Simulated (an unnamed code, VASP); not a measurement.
# Cu in VASP and in the unnamed code

INCAR

```
SYSTEM = Cu
PREC = Accurate
ENCUT = 520
EDIFF = 1E-7
ISMEAR = 0
SIGMA = 0.15
LREAL = .False.
LASPH = .True.
NELM = 80
ALGO = Fast
ISIF = 2
LWAVE = .False.
LCHARG = .False.
GGA = PS
NBANDS = 18
```

Contents of KPOINTS:

```
regular mesh
0
Gamma
  24 24 12
  0 0 0
```

File POSCAR:

```
Cu
1.0
    2.6582994522      0.0000000000      0.0000000000
   -1.3291497261      2.3021548565      0.0000000000
    0.0000000000      0.0000000000      3.8481542870
Cu
2
Direct
    0.3333333333      0.6666666667      0.2500000000
    0.6666666667      0.3333333333      0.7500000000
```

Input for the unnamed code:

```yaml
crystal:
  lattice:
    - [2.6582994522, 0.0, 0.0]
    - [-1.3291497261, 2.3021548565, 0.0]
    - [0.0, 0.0, 3.848154287]
  atoms:
    - { symbol: Cu, position: [0.3333333333, 0.6666666667, 0.25] }
    - { symbol: Cu, position: [0.6666666667, 0.3333333333, 0.75] }
basis:
  ecutwfc: 520.0
kpoints:
  mp_grid: { grid: [24, 24, 12] }
hamiltonian:
  xc: pbesol
  pseudopotentials: { kind: paw }
scf:
  occupations: { method: gaussian, width: 0.15 }
output:
  forces: true
  stress: true
  eigenvalues: true
  write_density: true
  write_potential: true
  elf: true
  volumetric_format: npy
```

Alike in both runs: task single point; functional PBEsol; k mesh 24 × 24 × 12; occupations gaussian, width 0.15 eV; no spin polarisation.

|  | VASP | unnamed code |
| --- | --- | --- |
| version | VASP 6.6.1 | unnamed code |
| potentials or method | VASP PAW PBE potentials, release 64 (Cu) | scalar-relativistic, plane waves, PAW |
| plane-wave cutoff (eV) | 520 | 520 |
| valence electrons in the cell | 22 | 38 |

|  | VASP | unnamed code | unnamed code less VASP |
| --- | --- | --- | --- |
| gap on the k mesh at the Fermi level (eV) | none | none | - |
| pressure (GPa) | -2.7 | -3.5 | -0.78 |
| traceless stress, the component that is largest in VASP (GPa) | 11.64 | 11.72 | +0.078 |

VASP's potentials were made for PBE, not for PBEsol. A gap of «none» marks a metal or a gap that the smearing closes. VASP's potentials hold 22 valence electrons a cell and the unnamed code's 38, so a difference there can come from the potentials and not from the codes.

Time and hardware:

|  | VASP | unnamed code |
| --- | --- | --- |
| wall time | not given | 32 s |
| run on | 1 core | 1 thread |
| processor | Intel Xeon Platinum 8488C (Sapphire Rapids) | Arm Neoverse N1 |
| launch command | `mpirun -np 1 vasp_std > vasp.out` | `dft run input.yaml --threads 1 --pin off --max-ram 2048MiB --backend cpu --events-out ev --progress --plain --runs-dir out` |

Each run was timed once on a shared host, so it is rough. A run may also have computed things that aren't shown. The unnamed code was a development build. These times show the scale of the cost.
